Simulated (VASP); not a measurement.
# Mo3P3H in VASP: relaxation of the atoms with PBEsol

Aim: the relaxation of the atoms of Mo3P3H with PBEsol.

Everything below comes from runs of VASP 6.6.1. Logs are shortened: lines on timing, memory, paths and dates and some standing lists are left out, and cuts for length are marked.

### Step 1. The cell of the first run

The cell holds a slab with vacuum, 7 atoms: a = 3.174 Å, b = 3.206 Å, c = 25.479 Å, α = 90.00°, β = 90.00°, γ = 90.00°.

### Step 2. Relaxation of the atoms, PBEsol

INCAR

```
PREC = Accurate ; ENCUT = 450
EDIFF = 1E-7 ; ISMEAR = 0
SIGMA = 0.1 ; LREAL = F
LASPH = T ; NELM = 120
ALGO = Normal ; ISIF = 2
LWAVE = F ; LCHARG = F
LDIPOL = T ; IDIPOL = 3
DIPOL = 0.5 0.5 0.486 ; GGA = PS
IBRION = 2 ; NSW = 45
EDIFFG = -0.02 ; GGA_COMPAT = F
NELMIN = 4 ; NELMDL = -8
```

KPOINTS

```
Automatic mesh
0
Gamma
  9 9 1
```

POSCAR

```
Mo3P3H
1.0
    3.1741350969      0.0000000000      0.0000000000
    0.0000000000      3.2062346803      0.0000000000
    0.0000000000      0.0000000000     25.4789215952
Mo P H
3 3 1
Selective dynamics
Direct
    0.0000000000      0.5000000000      0.3336090960  F F F
    0.0000000000      0.0000000000      0.4425886174  F F F
    0.0000000000      0.5000000000      0.5501261364  F F F
    0.5000000000      0.0000000000      0.3699356032  F F F
    0.5000000000      0.5000000000      0.4792943049  F F F
    0.5000000000      0.0000000000      0.5907329554  F F F
    0.7500000000      0.0000000000      0.6354758223  F F T
```

Potentials or basis: VASP PAW PBE potentials, release 64 (Mo_sv, P, H).

Run with:

```sh
> cat potpaw_PBE.64/Mo_sv/POTCAR potpaw_PBE.64/P/POTCAR potpaw_PBE.64/H/POTCAR > POTCAR
> mpirun -np 1 vasp_std > vasp.out
```

OUTCAR:

```text
PREC = Accurate
   ENCUT = 450
   EDIFF = 1E-7
   ISMEAR = 0
   LREAL = F
   LASPH = T
   NELM = 120
   ISIF = 2
   GGA = PS
   IBRION = 2
   NSW = 45
   EDIFFG = -0.02
   NELMIN = 4
   NELMDL = -8

 ion  position               nearest neighbor table
   1  0.000  0.500  0.334-   4 2.44   4 2.44   4 2.44   4 2.44   2 3.21   2 3.21
   2  0.000  0.000  0.443-   4 2.44   4 2.44   5 2.44   5 2.44   5 2.44   5 2.44   3 3.17   3 3.17
                             1 3.21   1 3.21
   3  0.000  0.500  0.550-   5 2.40   5 2.40   6 2.48   6 2.48   6 2.48   6 2.48   2 3.17   2 3.17

   4  0.500  0.000  0.370-   2 2.44   2 2.44   1 2.44   1 2.44   1 2.44   1 2.44
   5  0.500  0.500  0.479-   3 2.40   3 2.40   2 2.44   2 2.44   2 2.44   2 2.44
   6  0.500  0.000  0.591-   7 1.39   3 2.48   3 2.48   3 2.48   3 2.48
   7  0.750  0.000  0.635-   6 1.39

  LATTYP: Found a simple orthorhombic cell.
 ALAT       =     3.1741350969
 B/A-ratio  =     1.0101128599
 C/A-ratio  =     8.0270438458

  Lattice vectors:

 A1 = (   3.1741350969,   0.0000000000,   0.0000000000)
 A2 = (   0.0000000000,   3.2062346803,   0.0000000000)
 A3 = (   0.0000000000,   0.0000000000,  25.4789215952)

Analysis of symmetry for initial positions (statically):
=====================================================================
 Subroutine PRICEL returns:
 Original cell was already a primitive cell.

 Routine SETGRP: Setting up the symmetry group for a
 simple orthorhombic supercell.

 Subroutine GETGRP returns: Found  2 space group operations
 (whereof  2 operations were pure point group operations)
 out of a pool of  8 trial point group operations.

The static configuration has the point symmetry C_1h.

Analysis of symmetry for dynamics (positions and initial velocities):
=====================================================================
 Subroutine PRICEL returns:
 Original cell was already a primitive cell.

 Routine SETGRP: Setting up the symmetry group for a
 simple orthorhombic supercell.

 Subroutine GETGRP returns: Found  2 space group operations
 (whereof  2 operations were pure point group operations)
 out of a pool of  8 trial point group operations.

The dynamic configuration has the point symmetry C_1h.

Analysis of constrained symmetry for selective dynamics:
=====================================================================
 Subroutine PRICEL returns:
 Original cell was already a primitive cell.

 Routine SETGRP: Setting up the symmetry group for a
 simple orthorhombic supercell.

 Subroutine GETGRP returns: Found  2 space group operations
 (whereof  2 operations were pure point group operations)
 out of a pool of  8 trial point group operations.

The constrained configuration has the point symmetry C_1h.

 Subroutine INISYM returns: Found  2 space group operations
 (whereof  2 operations are pure point group operations),
 and found     1 'primitive' translations

----------------------------------------------------------------------------------------

                                     Primitive cell

  volume of cell :     259.2995

  direct lattice vectors                    reciprocal lattice vectors
     3.174135097  0.000000000  0.000000000     0.315046452  0.000000000  0.000000000
     0.000000000  3.206234680  0.000000000     0.000000000  0.311892328  0.000000000
     0.000000000  0.000000000 25.478921595     0.000000000  0.000000000  0.039248129

  length of vectors
     3.174135097  3.206234680 25.478921595     0.315046452  0.311892328  0.039248129

  position of ions in fractional coordinates (direct lattice)
     0.000000000  0.500000000  0.333609096
     0.000000000  0.000000000  0.442588617
     0.000000000  0.500000000  0.550126136
     0.500000000  0.000000000  0.369935603
     0.500000000  0.500000000  0.479294305
     0.500000000  0.000000000  0.590732955
     0.750000000  0.000000000  0.635475822

  ion indices of the primitive-cell ions
   primitive index   ion index
                 1           1
                 2           2
                 3           3
                 4           4
                 5           5
                 6           6
                 7           7

----------------------------------------------------------------------------------------

 KPOINTS: Automatic mesh

Automatic generation of k-mesh.
 Grid dimensions read from file:
 generate k-points for:    9    9    1

 Generating k-lattice:

  Cartesian coordinates                     Fractional coordinates (reciprocal lattice)
     0.035005161  0.000000000  0.000000000     0.111111111  0.000000000  0.000000000
     0.000000000  0.034654703  0.000000000     0.000000000  0.111111111  0.000000000
     0.000000000  0.000000000  0.039248129     0.000000000  0.000000000  1.000000000

  Length of vectors
     0.035005161  0.034654703  0.039248129

  Shift w.r.t. Gamma in fractional coordinates (k-lattice)
     0.000000000  0.000000000  0.000000000

 Subroutine IBZKPT returns following result:
 ===========================================

 Found     25 irreducible k-points:

 Following reciprocal coordinates:
            Coordinates               Weight
  0.000000  0.000000  0.000000      1.000000
  0.111111  0.000000  0.000000      2.000000
  0.222222  0.000000  0.000000      2.000000
  0.333333  0.000000  0.000000      2.000000
  0.444444  0.000000  0.000000      2.000000
  0.000000  0.111111  0.000000      2.000000
[... 16 lines left out ...]
  0.222222  0.444444  0.000000      4.000000
  0.333333  0.444444  0.000000      4.000000
   k-points           NKPTS =     25   k-points in BZ     NKDIM =     25   number of bands    NBANDS=     34
   number of dos      NEDOS =    301   number of ions     NIONS =      7
   total plane-waves  NPLWV = 103680
   dimension x,y,z NGX =    24 NGY =   24 NGZ =  180
   dimension x,y,z NGXF=    48 NGYF=   48 NGZF=  360
   ions per type =               3   3   1
   NGX,Y,Z   is equivalent  to a cutoff of  12.57, 12.44, 11.74 a.u.
   NGXF,Y,Z  is equivalent  to a cutoff of  25.14, 24.89, 23.49 a.u.
 SYSTEM =  unknown system
   PREC   = accura    normal or accurate (medium, high low for compatibility)
   ISTART =      0    job   : 0-new  1-cont  2-samecut
   ICHARG =      2    charge: 1-file 2-atom 10-const
   ISPIN  =      1    spin polarized calculation?
   LNONCOLLINEAR =      F non collinear calculations
   LSORBIT =      F    spin-orbit coupling
   LASPH  =      T    aspherical Exc in radial PAW
   ENCUT  =  450.0 eV  33.07 Ry    5.75 a.u.   5.49  5.55 44.07*2*pi/ulx,y,z
   NELM   =    120;   NELMIN=  4; NELMDL= -8     # of ELM steps
   EDIFF  = 0.1E-06   stopping-criterion for ELM
   LREAL  =      F    real-space projection
   EDIFFG = -.2E-01   stopping-criterion for IOM
   NSW    =     45    number of steps for IOM
   IBRION =      2    ionic relax: 0-MD 1-quasi-New 2-CG
   NFREE  =      1    steps in history (QN), initial steepest desc. (CG)
   ISIF   =      2    stress and relaxation
   ISYM   =      2    0-nonsym 1-usesym 2-fastsym
   POTIM  = 0.5000    time-step for ionic-motion
   TEBEG  =    0.0;   TEEND  =   0.0 temperature during run
   PSTRESS=    0.0 pullay stress
   NELECT =      58.0000    total number of electrons
   NUPDOWN=      -1.0000    fix difference up-down
   EMIN   =  10.00;   EMAX   =-10.00  energy-range for DOS
   EFERMI =   0.00;   METHOD = LEGACY
   ISMEAR =     0;   SIGMA  =   0.10  broadening in eV -4-tet -1-fermi 0-gaus
   EFERMI_NEDOS =   21; number of points for ismear=-14 and -15
   IALGO  =     38    algorithm
   IMIX   =      4    mixing-type and parameters
     AMIX     =   0.40;   BMIX     =  1.00
     AMIX_MAG =   1.60;   BMIX_MAG =  1.00
  volume/ion in A,a.u.               =      37.04       249.98
  Fermi-wavevector in a.u.,A,eV,Ry     =   0.993765  1.877943 13.436683  0.987568
  Thomas-Fermi vector in A             =   2.125669
   LORBIT       =      0    0 simple, 1 ext, 2 COOP (PROOUT), +10 PAW based schemes
   GGA     = PS    functional components
   LHFCALC =     F    Hartree Fock is set to
   AEXX    =    0.0000 exact exchange contribution
   IVDW    =     0    specifies the selected vdW correction
   LEPSILON=     F    determine dielectric tensor
   LRPA    =     F    only Hartree local field effects (RPA)
 conjugate gradient relaxation of ions
 non-spin polarized calculation
 Gauss-broadening in eV      SIGMA  =   0.10
  energy-cutoff  :      450.00
  volume of cell :      259.30
 maximum number of plane-waves:      5697
 NGX is ok and might be reduce to    24

 dipolmoment           0.000000      0.000000      0.064533 electrons x Angstroem

--------------------------------------- Ionic step        1  -------------------------------------------

 number of electron      58.0000009 magnetization

 Free energy of the ion-electron system (eV)
  ---------------------------------------------------
  ext. energy  EPLUGINS =         0.00000000
  ---------------------------------------------------
  free energy    TOTEN  =       -56.91422542 eV

  energy without entropy =      -56.88490732  energy(sigma->0) =      -56.89956637

------------------------ aborting loop because EDIFF is reached ----------------------------------------

  FORCE on cell =-STRESS in cart. coord.  units (eV):
  Direction    XX          YY          ZZ          XY          YZ          ZX
  --------------------------------------------------------------------------------------
  -------------------------------------------------------------------------------------
  Total       -2.7012262     -4.4145901     -0.0290504      0.0000000      0.0000000     -0.8889105
  in kB      -16.6905168    -27.2771635     -0.1794984      0.0000000      0.0000000     -5.4924597
  external PRESSURE =     -14.7157262 kB  Pullay stress =       0.0000000 kB
[... 69 lines left out ...]
--------------------------------------- Ionic step        3  -------------------------------------------

 number of electron      58.0000009 magnetization

 dipolmoment           0.000000      0.000000     -0.015563 electrons x Angstroem

 Free energy of the ion-electron system (eV)
  ---------------------------------------------------
  ext. energy  EPLUGINS =         0.00000000
  ---------------------------------------------------
  free energy    TOTEN  =       -56.97172231 eV

  energy without entropy =      -56.94246231  energy(sigma->0) =      -56.95709231

 E-fermi :   1.1105     XC(G=0):  -5.1007

 val. band max:        1.0986880971   @ k =   0.0000   0.3333   0.0000
 cond. band min:       1.1112592688   @ k =   0.4444   0.3333   0.0000
 fundamental gap:      0.0125711717
 Fermi energy:         1.1105181657

 k-point     1 :       0.0000    0.0000    0.0000
  band No.  band energies     occupation
      1     -59.9913      2.00000
      2     -59.7669      2.00000
      3     -59.5746      2.00000
      4     -34.2279      2.00000
      5     -34.1159      2.00000
      6     -34.0374      2.00000
[... 877 lines left out ...]
     33       3.0103      0.00000
     34       3.3516      0.00000

 [... further k-points ...]

------------------------ aborting loop because EDIFF is reached ----------------------------------------

 vacuum level on the upper side and lower side of the slab       (xc-potential included)        -0.173         0.055

  FORCE on cell =-STRESS in cart. coord.  units (eV):
  Direction    XX          YY          ZZ          XY          YZ          ZX
  --------------------------------------------------------------------------------------
  -------------------------------------------------------------------------------------
  Total       -3.4729159     -4.6157821     -1.4746553      0.0000000      0.0000000     -1.8457772
  in kB      -21.4586845    -28.5203026     -9.1116983      0.0000000      0.0000000    -11.4048110
  external PRESSURE =     -19.6968951 kB  Pullay stress =       0.0000000 kB
[... 22 lines left out ...]
  FREE ENERGIE OF THE ION-ELECTRON SYSTEM (eV)
  ---------------------------------------------------
  free  energy   TOTEN  =       -56.9717223067 eV

  energy  without entropy=      -56.9424623061  energy(sigma->0) =      -56.95709231

 reached required accuracy - stopping structural energy minimisation

 vacuum level on the upper side and lower side of the slab         5.249         5.474
```

Run time: 8.1 min. Hardware: 1 thread of Intel Xeon 6975P-C (Granite Rapids), shared host; peak memory 0.41 GiB.

Results:

| Item | Value |
| --- | --- |
| Free energy | -56.9717 eV |
| Energy gained by relaxing | 8.2 meV/atom |
| Ionic steps | 3 |
| Band gap on the k mesh | zero (bands 29 and 30 overlap by 0.92 eV) |

Step by step:
```
step  energy change (eV)  largest force on free atoms (eV/Å)  pressure (GPa)
   1              0.0000                              1.2833           -1.47
   2             -0.0511                              0.3983           -1.81
   3             -0.0575                              0.0048           -1.97
```

Final structure:
```
CELL_PARAMETERS angstrom
3.17414 0.00000 0.00000
0.00000 3.20623 0.00000
0.00000 0.00000 25.47892
ATOMIC_POSITIONS crystal
Mo 0.00000 0.50000 0.33361
Mo 0.00000 0.00000 0.44259
Mo 0.00000 0.50000 0.55013
P 0.50000 0.00000 0.36994
P 0.50000 0.50000 0.47929
P 0.50000 0.00000 0.59073
H 0.75000 0.00000 0.63922
```

Levels at points of the mesh, in eV from the Fermi level:
| k point | band 26 | band 27 | band 28 | band 29 | band 30 | band 31 | band 32 | band 33 |
| --- | --- | --- | --- | --- | --- | --- | --- | --- |
| (0.00, 0.00, 0.00) | -1.05 | -1.02 | -0.31 | -0.17 | 0.04 | 0.37 | 0.60 | 1.45 |

Caveat: the PAW data sets were made with another functional, which shifts forces and pressure a little.
